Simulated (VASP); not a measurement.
# SnSe (P1) in VASP: further runs

Runs on SnSe. Level: PBEsol. Tasks: single point.

All numbers are computed with VASP 6.6.1; they aren't measurements. Logs are shortened: lines on timing, memory, paths and dates and some standing lists are left out, and cuts for length are marked.

**1. The cell of the first run**

The typed cell holds 2 atoms: a = 4.257 Å, b = 4.257 Å, c = 4.257 Å, α = 60.00°, β = 60.00°, γ = 60.00°.

**2. Single point, PBEsol**

INCAR

```
SYSTEM = SnSe
  PREC = Accurate
  ENCUT = 500
  EDIFF = 1E-6
  ISMEAR = 0
  SIGMA = 0.01
  LREAL = .False.
  LASPH = .True.
  NELM = 120
  ALGO = Normal
  ISIF = 2
  LWAVE = .False.
  LCHARG = .False.
  GGA = PS
  NBANDS = 17
  GGA_COMPAT = .False.
```

KPOINTS

```
regular mesh
0
Gamma
  4 4 4
  0 0 0
```

POSCAR

```
SnSe
1.0
    0.0000000000      3.0100000000      3.0100000000
    3.0100000000      0.0000000000      3.0100000000
    3.0100000000      3.0100000000      0.0000000000
Sn Se
1 1
Direct
   -0.0000595037      0.0032530736     -0.0087582312
    0.5000894467      0.4951099955      0.5131653276
```

Potentials or basis: VASP PAW PBE potentials, release 64 (Sn_d, Se).

On the command line:

```sh
$ cat potpaw_PBE.64/Sn_d/POTCAR potpaw_PBE.64/Se/POTCAR > POTCAR
$ mpirun -np 1 vasp_std > vasp.out
```

OUTCAR:

```text
SYSTEM = SnSe
   PREC = Accurate
   ENCUT = 500
   EDIFF = 1E-6
   ISMEAR = 0
   LREAL = .False.
   LASPH = .True.
   NELM = 120
   ISIF = 2
   GGA = PS

 ion  position               nearest neighbor table
   1  1.000  0.003  0.991-   2 2.94   2 2.97   2 2.99   2 3.04   2 3.05   2 3.08
   2  0.500  0.495  0.513-   1 2.94   1 2.97   1 2.99   1 3.04   1 3.05   1 3.08

  LATTYP: Found a face centered cubic cell.
 ALAT       =     6.0200000000

  Lattice vectors:

 A1 = (   0.0000000000,   3.0100000000,   3.0100000000)
 A2 = (   3.0100000000,   0.0000000000,   3.0100000000)
 A3 = (   3.0100000000,   3.0100000000,   0.0000000000)

Analysis of symmetry for initial positions (statically):
=====================================================================
 Subroutine PRICEL returns:
 Original cell was already a primitive cell.

 Routine SETGRP: Setting up the symmetry group for a
 face centered cubic supercell.

 Subroutine GETGRP returns: Found  1 space group operations
 (whereof  1 operations were pure point group operations)
 out of a pool of 48 trial point group operations.

The static configuration has the point symmetry C_1 .

Analysis of symmetry for dynamics (positions and initial velocities):
=====================================================================
 Subroutine PRICEL returns:
 Original cell was already a primitive cell.

 Routine SETGRP: Setting up the symmetry group for a
 face centered cubic supercell.

 Subroutine GETGRP returns: Found  1 space group operations
 (whereof  1 operations were pure point group operations)
 out of a pool of 48 trial point group operations.

The dynamic configuration has the point symmetry C_1 .

 Subroutine INISYM returns: Found  1 space group operations
 (whereof  1 operations are pure point group operations),
 and found     1 'primitive' translations

----------------------------------------------------------------------------------------

                                     Primitive cell

  volume of cell :      54.5418

  direct lattice vectors                    reciprocal lattice vectors
     0.000000000  3.010000000  3.010000000    -0.166112957  0.166112957  0.166112957
     3.010000000  0.000000000  3.010000000     0.166112957 -0.166112957  0.166112957
     3.010000000  3.010000000  0.000000000     0.166112957  0.166112957 -0.166112957

  length of vectors
     4.256782823  4.256782823  4.256782823     0.287716081  0.287716081  0.287716081

  position of ions in fractional coordinates (direct lattice)
     0.999940496  0.003253074  0.991241769
     0.500089447  0.495109996  0.513165328

[... 78 lines left out ...]
   EDIFFG = 0.1E-04   stopping-criterion for IOM
   NSW    =      0    number of steps for IOM
   IBRION =     -1    ionic relax: 0-MD 1-quasi-New 2-CG
   NFREE  =      0    steps in history (QN), initial steepest desc. (CG)
   ISIF   =      2    stress and relaxation
   ISYM   =      2    0-nonsym 1-usesym 2-fastsym
   POTIM  = 0.5000    time-step for ionic-motion
   TEBEG  =    0.0;   TEEND  =   0.0 temperature during run
   PSTRESS=    0.0 pullay stress
   NELECT =      20.0000    total number of electrons
   NUPDOWN=      -1.0000    fix difference up-down
   EMIN   =  10.00;   EMAX   =-10.00  energy-range for DOS
   EFERMI =   0.00;   METHOD = LEGACY
   ISMEAR =     0;   SIGMA  =   0.01  broadening in eV -4-tet -1-fermi 0-gaus
   EFERMI_NEDOS =   21; number of points for ismear=-14 and -15
   IALGO  =     38    algorithm
   IMIX   =      4    mixing-type and parameters
     AMIX     =   0.40;   BMIX     =  1.00
     AMIX_MAG =   1.60;   BMIX_MAG =  1.00
  volume/ion in A,a.u.               =      27.27       184.03
  Fermi-wavevector in a.u.,A,eV,Ry     =   1.171768  2.214321 18.681350  1.373040
  Thomas-Fermi vector in A             =   2.308207
   LORBIT       =      0    0 simple, 1 ext, 2 COOP (PROOUT), +10 PAW based schemes
   GGA     = PS    functional components
   LHFCALC =     F    Hartree Fock is set to
   AEXX    =    0.0000 exact exchange contribution
   IVDW    =     0    specifies the selected vdW correction
   LEPSILON=     F    determine dielectric tensor
   LRPA    =     F    only Hartree local field effects (RPA)
 non-spin polarized calculation
 Gauss-broadening in eV      SIGMA  =   0.01
  energy-cutoff  :      500.00
  volume of cell :       54.54
 maximum number of plane-waves:      1411
 NGX is ok and might be reduce to    32

 number of electron      19.9999999 magnetization

 Free energy of the ion-electron system (eV)
  ---------------------------------------------------
  ext. energy  EPLUGINS =         0.00000000
  ---------------------------------------------------
  free energy    TOTEN  =        -9.03072925 eV

  energy without entropy =       -9.03072925  energy(sigma->0) =       -9.03072925

 E-fermi :   5.4475     XC(G=0):  -9.7966

 val. band max:        5.3430320718   @ k =   0.5000   0.0000   0.0000
 cond. band min:       5.9570298406   @ k =   0.5000   0.0000   0.0000
 fundamental gap:      0.6139977689
 Fermi energy:         5.4474694738

 k-point     1 :       0.0000    0.0000    0.0000
  band No.  band energies     occupation
      1     -16.0824      2.00000
      2     -16.0824      2.00000
      3     -16.0811      2.00000
      4     -16.0808      2.00000
      5     -16.0807      2.00000
      6      -8.5034      2.00000
[... 457 lines left out ...]
      4     -16.0690      2.00000
      5     -16.0659      2.00000
      6      -7.4455      2.00000
[... 9 lines left out ...]
     16      16.0469      0.00000
     17      16.7503      0.00000

 [... further k-points ...]

------------------------ aborting loop because EDIFF is reached ----------------------------------------

  FORCE on cell =-STRESS in cart. coord.  units (eV):
  Direction    XX          YY          ZZ          XY          YZ          ZX
  --------------------------------------------------------------------------------------
  -------------------------------------------------------------------------------------
  Total       -1.0768421     -1.0463484     -1.0896296      0.0073508     -0.0042390     -0.0025680
  in kB      -31.6324711    -30.7367139    -32.0081066      0.2159326     -0.1245204     -0.0754344
  external PRESSURE =     -31.4590972 kB  Pullay stress =       0.0000000 kB

 VOLUME and BASIS-vectors are now :
 -----------------------------------------------------------------------------
  energy-cutoff  :      500.00
  volume of cell :       54.54
      direct lattice vectors                 reciprocal lattice vectors
     0.000000000  3.010000000  3.010000000    -0.166112957  0.166112957  0.166112957
     3.010000000  0.000000000  3.010000000     0.166112957 -0.166112957  0.166112957
     3.010000000  3.010000000  0.000000000     0.166112957  0.166112957 -0.166112957

 POSITION                                       TOTAL-FORCE (eV/Angst)
 -----------------------------------------------------------------------------------
      2.99343      5.99346      3.01961        -0.012701     -0.021545      0.007195
      3.03491      3.04990      2.99555         0.012701      0.021545     -0.007195
 -----------------------------------------------------------------------------------
    total drift:                                0.000190      0.000123     -0.000274

  FREE ENERGIE OF THE ION-ELECTRON SYSTEM (eV)
  ---------------------------------------------------
  free  energy   TOTEN  =        -9.0307292510 eV

  energy  without entropy=       -9.0307292510  energy(sigma->0) =       -9.03072925
```

OSZICAR:

```text
N       E                     dE             d eps       ncg     rms          rms(c)
DAV:   1     0.127531695212E+03    0.12753E+03   -0.95096E+03  1266   0.140E+03
DAV:   2     0.281896265170E+01   -0.12471E+03   -0.12054E+03  1386   0.333E+02
DAV:   3    -0.886732952456E+01   -0.11686E+02   -0.11609E+02  1418   0.910E+01
DAV:   4    -0.917183330194E+01   -0.30450E+00   -0.30410E+00  1636   0.156E+01
DAV:   5    -0.918020835342E+01   -0.83751E-02   -0.83746E-02  1641   0.250E+00    0.324E+00
DAV:   6    -0.903559140380E+01    0.14462E+00   -0.36098E-01  1819   0.405E+00    0.198E+00
DAV:   7    -0.903124127509E+01    0.43501E-02   -0.59842E-02  1568   0.130E+00    0.875E-01
DAV:   8    -0.903081013667E+01    0.43114E-03   -0.58788E-03  1555   0.620E-01    0.692E-02
DAV:   9    -0.903071857809E+01    0.91559E-04   -0.88116E-04  1731   0.215E-01    0.401E-02
DAV:  10    -0.903072832970E+01   -0.97516E-05   -0.85245E-05  1617   0.700E-02    0.673E-03
DAV:  11    -0.903072933524E+01   -0.10055E-05   -0.46405E-06  1523   0.149E-02    0.251E-03
DAV:  12    -0.903072925098E+01    0.84268E-07   -0.15808E-07   978   0.373E-03
   1 F= -.90307293E+01 E0= -.90307293E+01  d E =-.376707E-51
```

Run time: 24 s. Hardware: 1 thread of AMD EPYC 7R13 (Zen 3), shared host; peak memory 0.16 GiB.

What came out:

* Free energy: -9.0307 eV
* Pressure: -3.1 GPa
* Largest force: 0.026 eV/Å
* Band gap on the k mesh: 0.61 eV

Forces in eV/Å, atoms in the order of the input:
```
Sn  -0.013 -0.022  0.007
Se   0.013  0.022 -0.007
```

Levels at points of the mesh, in eV from the valence-band top:
| k point | band 6 | band 7 | band 8 | band 9 | band 10 | band 11 | band 12 | band 13 | band 14 | band 15 |
| --- | --- | --- | --- | --- | --- | --- | --- | --- | --- | --- |
| (0.00, 0.00, 0.00) | -13.85 | -5.04 | -2.15 | -2.14 | -2.13 | 4.30 | 4.33 | 4.37 | 5.89 | 5.92 |
| (0.50, 0.00, 0.00) | -12.92 | -8.01 | -1.91 | -1.91 | 0.00 | 0.61 | 1.32 | 1.33 | 8.18 | 10.11 |
| (0.00, 0.50, 0.00) | -12.92 | -8.01 | -1.92 | -1.90 | -0.01 | 0.62 | 1.32 | 1.33 | 8.17 | 10.12 |
| (0.00, 0.00, 0.50) | -12.92 | -7.99 | -1.92 | -1.90 | -0.05 | 0.66 | 1.30 | 1.32 | 8.16 | 10.15 |
| (0.50, 0.50, 0.50) | -12.92 | -8.00 | -1.92 | -1.90 | -0.02 | 0.63 | 1.31 | 1.33 | 8.17 | 10.13 |
| (0.50, 0.50, 0.00) | -12.64 | -5.97 | -5.42 | -3.60 | -3.57 | 2.96 | 5.40 | 5.44 | 5.98 | 10.52 |
| (0.00, 0.50, 0.50) | -12.64 | -6.00 | -5.40 | -3.59 | -3.58 | 2.96 | 5.40 | 5.43 | 5.98 | 10.52 |
| (0.50, 0.00, 0.50) | -12.64 | -6.05 | -5.35 | -3.59 | -3.58 | 2.98 | 5.39 | 5.41 | 5.99 | 10.52 |

Caveat: the k points lie up to 0.45 Å⁻¹ apart; semilocal functionals underestimate gaps, and a narrow one can read as zero; the PAW data sets were made with another functional, which shifts forces and pressure a little; spin-orbit coupling is left out, which moves the levels of the heavy elements. A k mesh can miss the band edges.

(Continued in part 2 of 2.)
